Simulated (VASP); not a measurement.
Input of a VASP 6.6.1 run:

INCAR

```
SYSTEM = Ni
ALGO = Normal
EDIFF = 1E-6
ENCUT = 520
GGA = PS
ISIF = 2
ISMEAR = -1
LASPH = .True.
LCHARG = .False.
LREAL = .False.
LWAVE = .False.
NBANDS = 22
NELM = 80
PREC = Accurate
SIGMA = 0.1
```

KPOINTS

```
k-points
0
Gamma
  10 10 15
  0 0 0
```

Contents of POSCAR:

```
Ni
1.0
    3.8230169518      0.0000000000      0.0000000000
   -1.9115084759      3.3108297993      0.0000000000
    0.0000000000      0.0000000000      2.2992450910
Ni
3
Direct
    1.0000000000      1.0000000000      0.0000000000
    0.3333333333      0.6666666667      0.5000000000
    0.6666666667      0.3333333333      0.5000000000
```

Potentials or basis: VASP PAW PBE potentials, release 64 (Ni).

The run is started by

```bash
$ cat potpaw_PBE.64/Ni/POTCAR > POTCAR
$ mpirun -np 1 vasp_std > vasp.out
```

Predict the pressure.

22.3 GPa.

Estimate the band gap on the k mesh.

zero (band 15 reaches 11.26 eV, above the bottom of band 16 at 10.59 eV).

Stress tensor (GPa, compression positive):
```
22.72  0.00  0.00
 0.00 22.72  0.00
 0.00  0.00 21.56
```

Caveat: the PAW data sets were made with another functional, which shifts forces and pressure a little; the run has no spin polarisation. Spin polarisation is off, so any magnetic state and its effect on volume and gap are missing.

Run time: the PBEsol single point behind this (3 atoms in its input) took 48 s on one MPI rank of Intel Xeon Platinum 8259CL (Skylake/Cascade Lake). The host was shared, so the time is rough.
